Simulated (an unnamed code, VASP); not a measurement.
# One calculation of SiGe, two programs

File INCAR:

```
PREC = Accurate
ENCUT = 520
EDIFF = 1E-6
ISMEAR = 0
SIGMA = 0.03
LREAL = F
LASPH = T
NELM = 60
ALGO = Normal
ISIF = 2
LWAVE = F
LCHARG = T
GGA = CA
LELF = T
LVHAR = T
NBANDS = 26
```

The input KPOINTS:

```
Automatic mesh
0
Gamma
  12 12 6
```

Contents of POSCAR:

```
SiGe
1.0
    3.7634436583      0.0000000000      0.0000000000
   -1.8817218292      3.2592378138      0.0000000000
    0.0000000000      0.0000000000      6.2194898057
Si Ge
2 2
Direct
    0.6666666667      0.3333333333      0.8745031008
    0.3333333333      0.6666666667      0.3745031008
    0.6666666667      0.3333333333      0.5083148150
    0.3333333333      0.6666666667      0.0083148150
```

Input for the unnamed code:

```yaml
crystal:
  lattice:
    - [3.7634436583, 0.0, 0.0]
    - [-1.8817218292, 3.2592378138, 0.0]
    - [0.0, 0.0, 6.2194898057]
  atoms:
    - { symbol: Si, position: [0.6666666667, 0.3333333333, 0.8745031008] }
    - { symbol: Si, position: [0.3333333333, 0.6666666667, 0.3745031008] }
    - { symbol: Ge, position: [0.6666666667, 0.3333333333, 0.508314815] }
    - { symbol: Ge, position: [0.3333333333, 0.6666666667, 0.008314815] }
basis:
  ecutwfc: 420
kpoints:
  mp_grid: { grid: [12, 12, 6] }
hamiltonian:
  xc: lda
  pseudopotentials: { kind: paw, paw: { folder: soft_1 } }
scf:
  occupations: { method: gaussian, width: 0.03 }
output:
  forces: true
  stress: true
  eigenvalues: true
```

Alike in both runs: task single point; functional LDA; k mesh 12 × 12 × 6; occupations gaussian, width 0.03 eV; no spin polarisation.

|  | VASP | unnamed code |
| --- | --- | --- |
| version | VASP 6.6.1 | unnamed code |
| potentials or method | VASP PAW LDA potentials, release 64 (Si, Ge_d), cutoff 520 eV | scalar-relativistic, plane waves, PAW |
| valence electrons in the cell | 36 | 36 |

The unnamed code gave:

```
gap on the k mesh at the Fermi level (eV)                     : 0.09
least direct gap on the mesh (eV)                             : 0.62
pressure (GPa)                                                : 8.6
traceless stress, the component that is largest in VASP (GPa) : 3.18
rms of the force components (eV/Å)                            : 0.420
```

Task: What did VASP give for the same quantities?

Result: gap on the k mesh at the Fermi level (eV): 0.09; least direct gap on the mesh (eV): 0.63; pressure (GPa): 8.7; traceless stress, the component that is largest in VASP (GPa): 3.18; rms of the force components (eV/Å): 0.420.

LDA's correlation is that of Perdew and Zunger in VASP and of Perdew and Wang (1992) in the unnamed code. Atom by atom the forces differ by 0.001 eV/Å (rms over components).

Time and hardware:

- unnamed code: 27 s of wall time on 1 thread of an Arm Neoverse N1, started by `dft run input.yaml --threads 1 --pin off --max-ram 2048MiB --backend cpu --events-out ev --progress --plain --runs-dir out`.

Each time is that of a single run on a shared host, so it is rough. A run may also have computed things that aren't shown. The unnamed code was a development build.
